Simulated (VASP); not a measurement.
# ReF3 in VASP: a series of runs, part 2 of 2

VASP 6.6.1. The steps go on from the part before.

## (4) Single point, PBEsol, collinear spin

This run uses another cell than the first one, of 16.25 Å³/atom.

INCAR

```
  ALGO = Normal
  EDIFF = 1E-7
  ENCUT = 520
  GGA = PS
  ISIF = 2
  ISMEAR = 0
  ISPIN = 2
  LASPH = True
  LCHARG = False
  LMAXMIX = 4
  LORBIT = 11
  LREAL = False
  LWAVE = False
  MAGMOM = 1.07 0 0 0
  NBANDS = 26
  NELM = 150
  PREC = Accurate
  SIGMA = 0.05
```

KPOINTS

```
k-points
0
Gamma
  8 8 8
```

POSCAR

```
ReF3
1.0
    4.0209725215      0.0000000000     -0.0201048626
    0.0000000000      4.0209725215      0.0000000000
   -0.0201048626      0.0000000000      4.0209725215
Re F
1 3
Direct
    0.0000000000      0.0000000000      0.0000000000
    0.5000000000      0.0000000000      0.0000000000
    0.0000000000      0.0000000000      0.5000000000
    0.0000000000      0.5000000000      0.0000000000
```

Potentials or basis: VASP PAW PBE potentials, release 64 (Re, F).

Started as:

```
> cat potpaw_PBE.64/Re/POTCAR potpaw_PBE.64/F/POTCAR > POTCAR
> mpirun -np 1 vasp_std > vasp.out
```

OUTCAR:

```text
EDIFF = 1E-7
   ENCUT = 520
   GGA = PS
   ISIF = 2
   ISMEAR = 0
   ISPIN = 2
   LASPH = True
   LORBIT = 11
   LREAL = False
   NELM = 150
   PREC = Accurate

 ion  position               nearest neighbor table
   1  0.000  0.000  0.000-   4 2.01   4 2.01   2 2.01   3 2.01   3 2.01   2 2.01
   2  0.500  0.000  0.000-   1 2.01   1 2.01
   3  0.000  0.000  0.500-   1 2.01   1 2.01
   4  0.000  0.500  0.000-   1 2.01   1 2.01

  LATTYP: Found a base centered orthorhombic cell.
 ALAT       =     5.6580813045
 B/A-ratio  =     1.0100502513
 C/A-ratio  =     0.7106600816

  Lattice vectors:

 A1 = (  -0.0201048626,   0.0000000000,   4.0209725215)
 A2 = (   4.0209725215,   0.0000000000,  -0.0201048626)
 A3 = (   0.0000000000,   4.0209725215,   0.0000000000)

Analysis of symmetry for initial positions (statically):
=====================================================================
 Subroutine PRICEL returns:
 Original cell was already a primitive cell.

 Routine SETGRP: Setting up the symmetry group for a
 base centered orthorhombic supercell.

 Subroutine GETGRP returns: Found  8 space group operations
 (whereof  8 operations were pure point group operations)
 out of a pool of  8 trial point group operations.

The static configuration has the point symmetry D_2h.

Analysis of symmetry for dynamics (positions and initial velocities):
=====================================================================
 Subroutine PRICEL returns:
 Original cell was already a primitive cell.

 Routine SETGRP: Setting up the symmetry group for a
 base centered orthorhombic supercell.

 Subroutine GETGRP returns: Found  8 space group operations
 (whereof  8 operations were pure point group operations)
 out of a pool of  8 trial point group operations.

The dynamic configuration has the point symmetry D_2h.

Analysis of structural, dynamic, and magnetic symmetry:
=====================================================================
 Subroutine PRICEL returns:
 Original cell was already a primitive cell.

 Routine SETGRP: Setting up the symmetry group for a
 base centered orthorhombic supercell.

 Subroutine GETGRP returns: Found  8 space group operations
 (whereof  8 operations were pure point group operations)
 out of a pool of  8 trial point group operations.

The overall configuration has the point symmetry D_2h.

 Subroutine INISYM returns: Found  8 space group operations
 (whereof  8 operations are pure point group operations),
 and found     1 'primitive' translations

----------------------------------------------------------------------------------------

                                     Primitive cell

  volume of cell :      65.0103

  direct lattice vectors                    reciprocal lattice vectors
     4.020972522  0.000000000 -0.020104863     0.248702272  0.000000000  0.001243511
     0.000000000  4.020972522  0.000000000     0.000000000  0.248696054  0.000000000
    -0.020104863  0.000000000  4.020972522     0.001243511  0.000000000  0.248702272

  length of vectors
     4.021022783  4.020972522  4.021022783     0.248705380  0.248696054  0.248705380

  position of ions in fractional coordinates (direct lattice)
     0.000000000  0.000000000  0.000000000
[... 81 lines left out ...]
   NELM   =    150;   NELMIN=  2; NELMDL= -5     # of ELM steps
   EDIFF  = 0.1E-06   stopping-criterion for ELM
   LREAL  =      F    real-space projection
   EDIFFG = 0.1E-05   stopping-criterion for IOM
   NSW    =      0    number of steps for IOM
   IBRION =     -1    ionic relax: 0-MD 1-quasi-New 2-CG
   NFREE  =      0    steps in history (QN), initial steepest desc. (CG)
   ISIF   =      2    stress and relaxation
   ISYM   =      2    0-nonsym 1-usesym 2-fastsym
   POTIM  = 0.5000    time-step for ionic-motion
   TEBEG  =    0.0;   TEEND  =   0.0 temperature during run
   PSTRESS=    0.0 pullay stress
   NELECT =      28.0000    total number of electrons
   NUPDOWN=      -1.0000    fix difference up-down
   EMIN   =  10.00;   EMAX   =-10.00  energy-range for DOS
   EFERMI =   0.00;   METHOD = LEGACY
   ISMEAR =     0;   SIGMA  =   0.05  broadening in eV -4-tet -1-fermi 0-gaus
   EFERMI_NEDOS =   21; number of points for ismear=-14 and -15
   IALGO  =     38    algorithm
   IMIX   =      4    mixing-type and parameters
     AMIX     =   0.40;   BMIX     =  1.00
     AMIX_MAG =   1.60;   BMIX_MAG =  1.00
  volume/ion in A,a.u.               =      16.25       109.68
  Fermi-wavevector in a.u.,A,eV,Ry     =   1.236327  2.336319 20.796566  1.528504
  Thomas-Fermi vector in A             =   2.370940
   LORBIT       =     11    0 simple, 1 ext, 2 COOP (PROOUT), +10 PAW based schemes
   GGA     = PS    functional components
   LHFCALC =     F    Hartree Fock is set to
   AEXX    =    0.0000 exact exchange contribution
   IVDW    =     0    specifies the selected vdW correction
   LEPSILON=     F    determine dielectric tensor
   LRPA    =     F    only Hartree local field effects (RPA)
 spin polarized calculation
 Gauss-broadening in eV      SIGMA  =   0.05
  energy-cutoff  :      520.00
  volume of cell :       65.01
 maximum number of plane-waves:      1774
 NGX is ok and might be reduce to    30

 number of electron      27.9999957 magnetization       1.9344901

 Free energy of the ion-electron system (eV)
  ---------------------------------------------------
  ext. energy  EPLUGINS =         0.00000000
  ---------------------------------------------------
  free energy    TOTEN  =       -24.51121926 eV

  energy without entropy =      -24.50856437  energy(sigma->0) =      -24.50989181

 E-fermi :   2.1986     XC(G=0):  -8.6853

 val. band max:        2.0823306766   @ k =   0.3750   0.5000   0.3750
 cond. band min:       2.2012534826   @ k =   0.0000   0.3750   0.0000
 fundamental gap:      0.1189228059
 Fermi energy:         2.1985761905

 spin component 1

 k-point     1 :       0.0000    0.0000    0.0000
  band No.  band energies     occupation
      1     -24.3480      1.00000
      2     -23.9492      1.00000
      3     -23.9487      1.00000
      4      -6.3127      1.00000
      5      -6.3015      1.00000
      6      -6.2899      1.00000
[... 685 lines left out ...]
     25      15.6383      0.00000
     26      17.9540      0.00000

 [... further k-points ...]

 spin component 2

 k-point     1 :       0.0000    0.0000    0.0000
  band No.  band energies     occupation
      1     -24.1699      1.00000
      2     -23.7730      1.00000
      3     -23.7724      1.00000
      4      -6.1900      1.00000
      5      -6.1787      1.00000
      6      -6.1671      1.00000
[... 685 lines left out ...]
     25      15.9573      0.00000
     26      18.1134      0.00000

 [... further k-points ...]

------------------------ aborting loop because EDIFF is reached ----------------------------------------

  FORCE on cell =-STRESS in cart. coord.  units (eV):
  Direction    XX          YY          ZZ          XY          YZ          ZX
  --------------------------------------------------------------------------------------
  -------------------------------------------------------------------------------------
  Total        0.4983836      0.5006587      0.4983836      0.0000000      0.0000000      0.0115432
  in kB       12.2826444     12.3387149     12.2826444      0.0000000      0.0000000      0.2844807
  external PRESSURE =      12.3013345 kB  Pullay stress =       0.0000000 kB

 VOLUME and BASIS-vectors are now :
 -----------------------------------------------------------------------------
  energy-cutoff  :      520.00
  volume of cell :       65.01
      direct lattice vectors                 reciprocal lattice vectors
     4.020972522  0.000000000 -0.020104863     0.248702272  0.000000000  0.001243511
     0.000000000  4.020972522  0.000000000     0.000000000  0.248696054  0.000000000
    -0.020104863  0.000000000  4.020972522     0.001243511  0.000000000  0.248702272

 POSITION                                       TOTAL-FORCE (eV/Angst)
 -----------------------------------------------------------------------------------
      0.00000      0.00000      0.00000         0.000000      0.000000      0.000000
      2.01049      0.00000     -0.01005         0.000000      0.000000      0.000000
     -0.01005      0.00000      2.01049        -0.000000      0.000000      0.000000
      0.00000      2.01049      0.00000         0.000000      0.000000      0.000000
 -----------------------------------------------------------------------------------
    total drift:                                0.000000      0.000000      0.000000

  FREE ENERGIE OF THE ION-ELECTRON SYSTEM (eV)
  ---------------------------------------------------
  free  energy   TOTEN  =       -24.5112192567 eV

  energy  without entropy=      -24.5085643695  energy(sigma->0) =      -24.50989181

 total charge

# of ion       s       p       d       tot
------------------------------------------
    1        0.366   0.489   4.776   5.631
    2        1.724   4.365   0.000   6.090
    3        1.724   4.365   0.000   6.090
    4        1.724   4.365   0.000   6.090
--------------------------------------------------
tot          5.540  13.585   4.776  23.901

 magnetization (x)

# of ion       s       p       d       tot
------------------------------------------
    1        0.009   0.007   1.602   1.618
    2       -0.000   0.085   0.000   0.085
    3       -0.000   0.085   0.000   0.085
    4       -0.000   0.085   0.000   0.085
--------------------------------------------------
tot          0.009   0.262   1.602   1.872
```

OSZICAR:

```text
N       E                     dE             d eps       ncg     rms          rms(c)
DAV:   1     0.147448661867E+03    0.14745E+03   -0.14699E+04 17254   0.108E+03
DAV:   2    -0.195031112690E+02   -0.16695E+03   -0.15808E+03 17516   0.357E+02
DAV:   3    -0.264638571928E+02   -0.69607E+01   -0.69134E+01 17552   0.723E+01
[... 12 lines left out ...]
DAV:  16    -0.245112143105E+02   -0.77510E-04   -0.50898E-05 15200   0.535E-02    0.225E-02
DAV:  17    -0.245112177131E+02   -0.34026E-05   -0.31184E-06 14562   0.152E-02    0.102E-02
DAV:  18    -0.245112190183E+02   -0.13052E-05   -0.15368E-06 15478   0.135E-02    0.386E-03
DAV:  19    -0.245112192321E+02   -0.21379E-06   -0.18768E-07 11580   0.369E-03    0.263E-03
DAV:  20    -0.245112193339E+02   -0.10182E-06   -0.36381E-08  9418   0.266E-03    0.208E-03
DAV:  21    -0.245112192567E+02    0.77247E-07   -0.10613E-07 11274   0.291E-03
   1 F= -.24511219E+02 E0= -.24509892E+02  d E =-.265489E-02  mag=     1.9349
```

Run time: 12 min. Hardware: 1 thread of Intel Xeon 8481C, shared host; peak memory 0.37 GiB.

Results:

| Quantity | Value |
| --- | --- |
| Free energy | -24.5112 eV |
| Pressure | 1.2 GPa |
| Net moment | 1.93 μB per cell |
| Site moments | Re +1.62; F +0.09 μB |
| Valence electrons inside the program's atomic spheres | Re 5.63; F 6.09 |

Caveat: the PAW data sets were made with another functional, which shifts forces and pressure a little; spin-orbit coupling is left out, which moves the levels of the heavy elements.

## (5) Summary

| cell | gap on the mesh (eV) | pressure (GPa) | moment (μB) |
| --- | --- | --- | --- |
| a = 4.048 Å, 4 atoms | none | -1.1 | 2.01 |
| a = 4.074 Å, 4 atoms | none | -3.3 | 2.03 |
| a = 4.021 Å, angles 90.0, 90.6, 90.0°, 4 atoms | none | 1.2 | 1.93 |

Alike in all rows: task single point; level PBEsol; potentials or basis VASP PAW PBE potentials, release 64 (Re, F); spin collinear; k mesh 8 × 8 × 8; cutoff (eV) 520; smearing gaussian 0.05 eV.

Caveats: the PAW data sets were made with another functional, which shifts forces and pressure a little; spin-orbit coupling is left out, which moves the levels of the heavy elements; the cell stands under tension (at least some runs).

Total energies depend on the potentials used, so only differences within one code and one set of settings carry meaning.

The gap in the log of VASP goes by the Fermi energy; the results here count the filled bands.